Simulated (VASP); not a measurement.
Set up this calculation in VASP 6.6.1, as the native input.

* Task: single point
* Functional: PBE
* Potentials or basis: VASP PAW PBE potentials, release 64 (Li_sv, Pr_3, N), 4f in core
* Cutoff: 750 eV
* k mesh: 8 × 6 × 6
* Occupations: gaussian, width 0.1 eV
* Spin: no spin polarisation
* Dipole correction: no
* Mended: yes
* Further INCAR settings: ALGO = Normal; EDIFF = 1e-06; NBANDS = 32

The structure of LiPr3N2 lies in POSCAR:

```
LiPr3N2
1.0
    3.6191608368      0.0000000000      0.0000000000
    0.0000000000      4.3968321394      3.8913369729
    0.0000000000     -4.3968321394      3.8913369729
Li Pr N
1 3 2
Direct
    0.5000000000      0.2005243652      0.2005243652
    0.5000000000      0.8203788185      0.8203788185
    0.0000000000      0.6841297884      0.2856391987
    0.0000000000      0.2856391987      0.6841297884
    0.5000000000      0.4821496061      0.4821496061
    0.0000000000      0.0264465640      0.0264465640
```

The cell was built from a structure type or drawn by symmetry, and may not be a known phase.

These files were run (other wordings do the same):

INCAR

```
SYSTEM = LiPr3N2
ALGO = Normal ; EDIFF = 1E-6
ENCUT = 750 ; GGA = PE
GGA_COMPAT = .False. ; ISIF = 2
ISMEAR = 0 ; LASPH = .True.
LCHARG = .True. ; LELF = .True.
LMAXMIX = 6 ; LREAL = .False.
LVHAR = .True. ; LWAVE = .False.
NBANDS = 32 ; NELM = 200
PREC = Accurate ; SIGMA = 0.1
```

KPOINTS

```
k-points
0
Gamma
  8 6 6
  0 0 0
```

Potentials or basis: VASP PAW PBE potentials, release 64 (Li_sv, Pr_3, N), 4f in core.

Run with:

```sh
$ cat potpaw_PBE.64/Li_sv/POTCAR potpaw_PBE.64/Pr_3/POTCAR potpaw_PBE.64/N/POTCAR > POTCAR
$ mpirun -np 1 vasp_std > vasp.out
```

Results of the run:

The pressure is -0.1 GPa. The largest force is 0.024 eV/Å. The band gap on the k mesh is zero (bands 23 and 24 overlap by 0.08 eV).

Caveat: spin-orbit coupling is left out, which moves the levels of the heavy elements; the 4f electrons are frozen in the core, so they carry no moment and show no levels; the run has no spin polarisation.

Wall time 4.1 min on 1 thread of Intel(R) Xeon(R) 6975P-C (Granite Rapids) (shared host), peak memory 0.55 GiB.
